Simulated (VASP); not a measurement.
**MnO2: single point with PBE**

MnO2:

```
Mn O
1.0
     4.39830    0.00000    0.00000
     0.00000    4.39830    0.00000
     0.00000    0.00000    2.87300
Mn O
2 4
Direct
  0.00000 0.00000 0.00000
  0.50000 0.50000 0.50000
  0.30515 0.30515 0.00000
  0.19485 0.80515 0.50000
  0.69485 0.69485 0.00000
  0.80515 0.19485 0.50000
```

| Quantity | Value |
| --- | --- |
| Program | VASP 6.6.1 |
| Task | single point |
| Functional | PBE |
| Potentials or basis | VASP PAW PBE potentials, release 64 (Mn_pv, O) |
| Cutoff | 520 eV |
| k mesh | 5 × 5 × 7 |
| Occupations | fermi-dirac, width 0.01 eV |
| Spin | no spin polarisation |

```yaml
Pressure: -5.4 GPa
Largest_force: 0.341 eV/Å
Band_gap_on_the_k_mesh: zero (band 25 reaches 5.54 eV, above the bottom of band 26 at 4.79 eV)
```

Forces in eV/Å, atoms in the order of the input:
```
Mn   0.000  0.000  0.000
Mn   0.000  0.000  0.000
O   -0.241 -0.241  0.000
O    0.241 -0.241  0.000
O    0.241  0.241  0.000
O   -0.241  0.241  0.000
```

Stress tensor (GPa, compression positive):
```
-3.11  0.00  0.00
 0.00 -3.11  0.00
 0.00  0.00 -9.95
```

Levels at points of the mesh, in eV from the Fermi level:
```
           k point  band 21  band 22  band 23  band 24  band 25  band 26  band 27  band 28  band 29  band 30
(0.00, 0.00, 0.00)    -1.35    -1.17    -0.96    -0.63    -0.63    -0.55    -0.46     1.06     1.35     3.64
```

Wall time 39 s on 1 thread of Intel Xeon 6975P-C, with other jobs on the host, peak memory 0.19 GiB.

Caveat: the run has no spin polarisation; semilocal functionals often make such compounds metallic where correlation or magnetic order opens a gap, which also shifts bond lengths. Spin polarisation is off, so any magnetic state and its effect on volume and gap are missing.
